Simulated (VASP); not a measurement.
Write the native input for VASP 6.6.1 that does the following.

- Task: single point
- Functional: PBE
- Potentials or basis: VASP PAW PBE potentials, release 64 (Nb_sv, P)
- Cutoff: 500 eV
- k mesh: 6 × 6 × 6
- Occupations: gaussian, width 0.1 eV
- Spin: no spin polarisation
- Dipole correction: no
- Further INCAR settings: ALGO = Normal; EDIFF = 1e-06; NBANDS = 18

The structure of NbP2 lies in POSCAR:

```
NbP2
1.0
    4.1470465966      0.0000000000      0.0000000000
   -2.0735232983      3.5914477033      0.0000000000
    0.0000000000      0.0000000000      3.0123060365
Nb P
1 2
Direct
    0.0000000000      0.0000000000      0.0000000000
    0.6666666667      0.3333333333      0.5000000000
    0.3333333333      0.6666666667      0.5000000000
```

The cell was generated, and may not be a known phase.

The input as run:

INCAR

```
SYSTEM = NbP2
PREC = Accurate
ENCUT = 500
EDIFF = 1E-6
ISMEAR = 0
SIGMA = 0.1
LREAL = .FALSE.
LASPH = .TRUE.
NELM = 120
ALGO = Normal
ISIF = 2
LWAVE = .FALSE.
LCHARG = .FALSE.
GGA = PE
NBANDS = 18
GGA_COMPAT = .FALSE.
```

KPOINTS

```
regular mesh
0
G
  6 6 6
  0 0 0
```

Potentials or basis: VASP PAW PBE potentials, release 64 (Nb_sv, P).

Command:

```sh
$ cat potpaw_PBE.64/Nb_sv/POTCAR potpaw_PBE.64/P/POTCAR > POTCAR
$ mpirun -np 1 vasp_std > vasp.out
```

Results of the run:

| Quantity | Value |
| --- | --- |
| Pressure | -0.4 GPa |
| Band gap on the k mesh | zero (an odd number of electrons rules out a gap without spin polarisation) |

Caveat: an odd number of electrons without spin polarisation forces a metal; a magnetic or distorted state may lie lower.

Wall time 15 s on 1 thread of Intel Xeon 8481C, with other jobs on the host, peak memory 0.16 GiB.
